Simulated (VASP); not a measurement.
Write the native input for VASP 6.6.1 that does the following.

```
Task                   : single point
Functional             : PBE
Potentials or basis    : VASP PAW PBE potentials, release 64 (As, Al)
Cutoff                 : 500 eV
k mesh                 : 8 × 8 × 8
Occupations            : gaussian, width 0.016 eV
Spin                   : no spin polarisation
Dipole correction      : no
Further INCAR settings : ALGO = Normal; EDIFF = 1e-06; NBANDS = 11
```

The structure of AlAs lies in POSCAR:

```
AlAs
1.0
    0.0000000000      2.8304000000      2.8304000000
    2.8304000000      0.0000000000      2.8304000000
    2.8304000000      2.8304000000      0.0000000000
As Al
1 1
Direct
    0.7500000000      0.7500000000      0.7500000000
    0.0000000000      0.0000000000      0.0000000000
```

These files were run (other wordings do the same):

INCAR

```
PREC     = Accurate       # precision mode
ENCUT    = 500            # plane-wave cutoff, eV
EDIFF    = 1E-6           # SCF threshold, eV
ISMEAR   = 0              # smearing method
SIGMA    = 0.016          # smearing width, eV
LREAL    = F              # projectors in reciprocal space
LASPH    = T              # aspherical terms in the spheres
NELM     = 120            # most SCF steps
ALGO     = Normal         # electronic algorithm
ISIF     = 2              # what is computed and relaxed
LWAVE    = F              # write WAVECAR
LCHARG   = T              # write CHGCAR
GGA      = PE             # functional
LELF     = T              # ELF
LVHAR    = T            
NBANDS   = 11             # bands
GGA_COMPAT= F
```

KPOINTS

```
regular mesh
0
Gamma
  8 8 8
```

Potentials or basis: VASP PAW PBE potentials, release 64 (As, Al).

Command:

```sh
$ cat potpaw_PBE.64/As/POTCAR potpaw_PBE.64/Al/POTCAR > POTCAR
$ mpirun -np 1 vasp_std > vasp.out
```

It gave:

The pressure is 2.8 GPa and the band gap on the k mesh is 1.43 eV (least direct gap 2.06 eV).

It took 14 s on 1 thread of Intel(R) Xeon(R) Platinum 8259CL CPU @ 2.50GHz (Skylake/Cascade Lake) (shared host), peak memory 0.17 GiB.
